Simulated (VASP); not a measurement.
A run of VASP 6.6.1:

POSCAR

```
MgF2
1.0
    0.0000000000      2.4891506229      2.4613375091
    2.4891506229      0.0000000000      2.4613375091
    2.4891506229      2.4891506229      0.0000000000
Mg F
1 2
Direct
    0.0000000000      0.0000000000      0.0000000000
    0.2500000000      0.2500000000      0.2500000000
    0.7500000000      0.7500000000      0.7500000000
```

INCAR.step1

```
SYSTEM = MgF2
ALGO = Normal ; EDIFF = 1E-4
ENCUT = 520 ; GGA = PE
ISMEAR = 0 ; LASPH = .TRUE.
LCHARG = .FALSE. ; LREAL = .FALSE.
LWAVE = .TRUE. ; NBANDS = 15
NELM = 100 ; PREC = Accurate
SIGMA = 0.01
```

File INCAR.step2:

```
SYSTEM = MgF2
ALGO = Normal ; EDIFF = 1E-6
ENCUT = 520 ; ISIF = 2
ISMEAR = 0 ; ISTART = 1
LASPH = .TRUE. ; LCHARG = .FALSE.
LMIXTAU = .TRUE. ; LREAL = .FALSE.
LWAVE = .FALSE. ; METAGGA = R2SCAN
NBANDS = 15 ; NELM = 100
PREC = Accurate ; SIGMA = 0.01
```

KPOINTS

```
k-points
0
G
  10 10 10
  0 0 0
```

Potentials or basis: VASP PAW PBE potentials, release 64 (Mg, F).

The run is started by

```console
$ cat potpaw_PBE.64/Mg/POTCAR potpaw_PBE.64/F/POTCAR > POTCAR
$ cp INCAR.step1 INCAR
$ mpirun -np 1 vasp_std > vasp.out
$ cp INCAR.step2 INCAR
$ mpirun -np 1 vasp_std > vasp.out
```

Hardware: 1 thread of Intel(R) Xeon(R) Platinum 8559C (Emerald Rapids), on a shared host.

Problem. How long does it take, and how much memory?

Solution. Run time: 84 s on 1 thread of Intel(R) Xeon(R) Platinum 8559C (Emerald Rapids), on a shared host, peak memory 0.19 GiB. Counts: k points 102.
